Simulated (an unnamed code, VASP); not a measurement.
## Lu: VASP beside the unnamed code

```
Lu
1.0
     3.50458    0.00000    0.00000
    -1.75229    3.03505    0.00000
     0.00000    0.00000    5.45191
Lu
2
Cartesian
  0.0000 2.0234 1.3630
  1.7523 1.0117 4.0889
```

Alike in both runs: functional r2SCAN; k mesh 15 × 15 × 8; occupations gaussian, width 0.1 eV; no spin polarisation.

The unnamed code relaxed the structure, and its values are those at the end. VASP's run is a single point on that final structure, the one shown.

```csv
,VASP,unnamed code
version,VASP 6.6.1,unnamed code
potentials or method,"VASP PAW PBE potentials, release 64 (Lu)","scalar-relativistic, plane waves, PAW"
plane-wave cutoff (eV),520,500
valence electrons in the cell,50,50
```

The unnamed code gave:

- gap on the k mesh at the Fermi level (eV): none
- pressure (GPa): 0.0

**Question.** Which values does VASP return?

**Answer.** gap on the k mesh at the Fermi level (eV): none; pressure (GPa): 0.4.

VASP's potentials were made for PBE, not for r2SCAN. A gap of «none» marks a metal or a gap that the smearing closes.

Spin-orbit coupling is off throughout.

How long it took:

|  | VASP | unnamed code |
| --- | --- | --- |
| wall time | not given | 22 s |
| run on | 1 core | 4 threads |
| processor | AMD EPYC 7R43 (Zen 3) | Intel Xeon Platinum 8488C (Sapphire Rapids) |
| launch command | `mpirun -np 1 vasp_std > vasp.out` | `dft run input.yaml --threads 4 --pin off --max-ram 10240MiB --backend cpu --events-out ev --progress --plain --runs-dir out` |

Each time is that of a single run on a shared host, so it is rough. The unnamed code's time covers its whole relaxation, of 4 steps. The unnamed code was a development build. These times show the scale of the cost.
